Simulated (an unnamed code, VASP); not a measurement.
# Two plane-wave programs on ZnSe

```xyz
2
Lattice="0.0000 2.8203 2.8203 2.8203 0.0000 2.8203 2.8203 2.8203 0.0000" Properties=species:S:1:pos:R:3 pbc="T T T"
Zn    0.0000    0.0000    0.0000
Se    4.2304    4.2304    4.2304
```

Alike in both runs: task single point; functional LDA; k mesh 10 × 10 × 10; occupations gaussian, width 0.05 eV; no spin polarisation.

|  | VASP | unnamed code |
| --- | --- | --- |
| version | VASP 6.6.1 | unnamed code |
| potentials or method | VASP PAW LDA potentials, release 64 (Zn, Se), cutoff 520 eV | scalar-relativistic, plane waves, PAW |
| valence electrons in the cell | 18 | 28 |

|  | VASP | unnamed code | unnamed code less VASP |
| --- | --- | --- | --- |
| gap on the k mesh at the Fermi level (eV) | 1.13 | 1.09 | -0.040 |
| least direct gap on the mesh (eV) | 1.13 | 1.09 | -0.040 |
| pressure (GPa) | -2.2 | -2.6 | -0.33 |

LDA's correlation is that of Perdew and Zunger in VASP and of Perdew and Wang (1992) in the unnamed code. VASP's potentials hold 18 valence electrons a cell and the unnamed code's 28, so a difference there can come from the potentials and not from the codes.

How long it took:

|  | VASP | unnamed code |
| --- | --- | --- |
| wall time | not given | 2.8 s |
| run on | 1 core | 1 thread |
| processor | Intel Xeon 6975P-C (Granite Rapids) | Intel Xeon 6975P-C (Granite Rapids) |
| launch command | `mpirun -np 1 vasp_std > vasp.out` | `dft run input.yaml --threads 1 --pin off --max-ram 2048MiB --backend cpu --events-out ev --progress --plain --runs-dir out` |

Each time is that of a single run on a shared host, so it is rough. A time includes anything else that the run computed. The unnamed code was a development build.
